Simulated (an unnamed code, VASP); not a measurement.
# Te in VASP and in the unnamed code

Contents of INCAR:

```
ALGO = Normal ; EDIFF = 1E-7
EDIFFG = -0.04 ; ENCUT = 600
GGA = PE ; IBRION = 2
ISIF = 3 ; ISMEAR = 0
LASPH = T ; LCHARG = F
LREAL = F ; LWAVE = F
NELM = 80 ; NSW = 90
PREC = Accurate ; SIGMA = 0.1
```

KPOINTS

```
k-points
0
Gamma
  4 4 4
```

The input POSCAR:

```
Te
1.0
   -3.6599380200      3.6599380200      2.5342892700
    3.6599380200     -3.6599380200      2.5342892700
    3.6599380200      3.6599380200     -2.5342892700
Te
6
Direct
    0.0000000000      0.0000000000      0.0000000000
    0.7500000000      0.2500000000      0.5000000000
    0.3750000000      0.6250000000      0.7500000000
    0.3750000000      0.1250000000      0.7500000000
    0.3750000000      0.6250000000      0.2500000000
    0.8750000000      0.6250000000      0.2500000000
```

Input for the unnamed code:

```yaml
crystal:
  lattice:
    - [-3.65993802, 3.65993802, 2.53428927]
    - [3.65993802, -3.65993802, 2.53428927]
    - [3.65993802, 3.65993802, -2.53428927]
  atoms:
    - { symbol: Te, position: [0.0, 0.0, 0.0] }
    - { symbol: Te, position: [0.75, 0.25, 0.5] }
    - { symbol: Te, position: [0.375, 0.625, 0.75] }
    - { symbol: Te, position: [0.375, 0.125, 0.75] }
    - { symbol: Te, position: [0.375, 0.625, 0.25] }
    - { symbol: Te, position: [0.875, 0.625, 0.25] }
basis:
  ecutwfc: 420
kpoints:
  mp_grid: { grid: [4, 4, 4] }
hamiltonian:
  xc: pbe
scf:
  occupations: { method: gaussian, width: 0.1 }
  lower_state_search: "off"
output:
  forces: true
  stress: true
  eigenvalues: true
relax:
  adjacent_minimum: "off"
  f_tol: 0.04
  max_steps: 70
  cell: { stress_tol: 0.4 }
```

Alike in both runs: task relaxation of cell and atoms; functional PBE; k mesh 4 × 4 × 4; occupations gaussian, width 0.1 eV; no spin polarisation.

|  | VASP | unnamed code |
| --- | --- | --- |
| version | VASP 6.6.1 | unnamed code |
| potentials or method | VASP PAW PBE potentials, release 64 (Te), cutoff 600 eV | scalar-relativistic, plane waves, PAW |
| valence electrons in the cell | 36 | 96 |

VASP gave:

| Quantity | Value |
| --- | --- |
| gap on the k mesh at the Fermi level, each at its own relaxed structure (eV) | none |
| relaxed volume (Å³/atom) | 32.90 |
| relaxed cell length with the largest relative difference (Å) | 6.383 |

Q: Estimate the unnamed code's values.

A: gap on the k mesh at the Fermi level, each at its own relaxed structure (eV): none; relaxed volume (Å³/atom): 32.91; relaxed cell length with the largest relative difference (Å): 6.382.

A gap of «none» marks a metal or a gap that the smearing closes. VASP's potentials hold 36 valence electrons a cell and the unnamed code's 96, so a difference there can come from the potentials and not from the codes.

The k mesh is coarse, so the values compare programs but aren't converged. Spin-orbit coupling is off throughout. Noted on VASP's run: the volume moved by over 15 %.

Cost of the runs:

|  | VASP | unnamed code |
| --- | --- | --- |
| wall time | not given | 95 s |
| run on | 1 core | 1 thread |
| processor | AMD EPYC 7R43 (Zen 3) | Arm Neoverse V1 |
| launch command | `mpirun -np 1 vasp_std > vasp.out` | `dft run input.yaml --threads 1 --pin off --max-ram 2560MiB --backend cpu --events-out ev --progress --plain --runs-dir out` |

Each time is that of a single run on a shared host, so it is rough. The unnamed code's time covers its whole relaxation, of 11 steps. The unnamed code was a development build.
